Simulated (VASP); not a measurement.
Write the native input for VASP 6.6.1 that does the following.

| Item | Value |
| --- | --- |
| Task | single point |
| Functional | r2SCAN |
| Dispersion | rVV10 |
| Potentials or basis | VASP PAW PBE potentials, release 64 (Be, Ge_d, Sb) |
| Cutoff | 660 eV |
| k mesh | 8 × 4 × 4 |
| Occupations | fermi-dirac, width 0.03 eV |
| Spin | no spin polarisation |
| Dipole correction | no |
| Further INCAR settings | ALGO = Normal; EDIFF = 1e-06; NBANDS = 36 |

BeGeSb2:

```
Be Ge Sb
1.0
     4.13738    0.00000    0.00000
     0.00000    7.13694    0.00000
     0.00000    0.00000    6.80428
Be Ge Sb
2 2 4
Direct
  0.00000 0.06615 0.99332
  0.50000 0.93385 0.49332
  0.50000 0.60111 0.00730
  0.00000 0.39889 0.50730
  0.00000 0.05404 0.63698
  0.50000 0.61003 0.61239
  0.50000 0.94596 0.13698
  0.00000 0.38997 0.11239
```

These files were run (other wordings do the same):

POSCAR

```
BeGeSb2
1.0
    4.1373838053      0.0000000000      0.0000000000
    0.0000000000      7.1369444607      0.0000000000
    0.0000000000      0.0000000000      6.8042819110
Be Ge Sb
2 2 4
Direct
    0.0000000000      0.0661497845     -0.0066771315
    0.5000000000      0.9338502155      0.4933228685
    0.5000000000      0.6011148358      0.0073047378
    0.0000000000      0.3988851642      0.5073047378
    0.0000000000      0.0540404184      0.6369848558
    0.5000000000      0.6100292829      0.6123875380
    0.5000000000      0.9459595816      0.1369848558
    0.0000000000      0.3899707171      0.1123875380
```

INCAR.step1

```
PREC = Accurate
ENCUT = 660
ISMEAR = -1
SIGMA = 0.03
LREAL = False
LASPH = True
NELM = 120
NBANDS = 36
GGA = PE
ALGO = Normal
EDIFF = 1E-5
LWAVE = True
LCHARG = False
GGA_COMPAT = False
```

INCAR.step2

```
PREC = Accurate
ENCUT = 660
EDIFF = 1E-6
ISMEAR = -1
SIGMA = 0.03
LREAL = False
LASPH = True
NELM = 120
ALGO = Normal
ISIF = 2
LWAVE = False
LCHARG = False
METAGGA = R2SCAN
LMIXTAU = True
LUSE_VDW = True
IVDW_NL = 2
BPARAM = 11.95
CPARAM = 0.0093
NBANDS = 36
ISTART = 1
GGA_COMPAT = False
```

KPOINTS

```
regular mesh
0
Gamma
  8 4 4
```

Potentials or basis: VASP PAW PBE potentials, release 64 (Be, Ge_d, Sb).

Run with:

```sh
$ cat potpaw_PBE.64/Be/POTCAR potpaw_PBE.64/Ge_d/POTCAR potpaw_PBE.64/Sb/POTCAR > POTCAR
$ cp INCAR.step1 INCAR
$ mpirun -np 1 vasp_std > vasp.out
$ cp INCAR.step2 INCAR
$ mpirun -np 1 vasp_std > vasp.out
```

Results of the run:

```
Pressure               : 0.3 GPa
Largest force          : 0.027 eV/Å
Band gap on the k mesh : zero (bands 26 and 27 overlap by 0.19 eV)
```

Caveat: semilocal functionals underestimate gaps, and a narrow one can read as zero; the PAW data sets were made with another functional, which shifts forces and pressure a little; spin-orbit coupling is left out, which moves the levels of the heavy elements.

Wall time 26 min on 1 thread of Intel Xeon 8259CL, with other jobs on the host, peak memory 1.1 GiB.
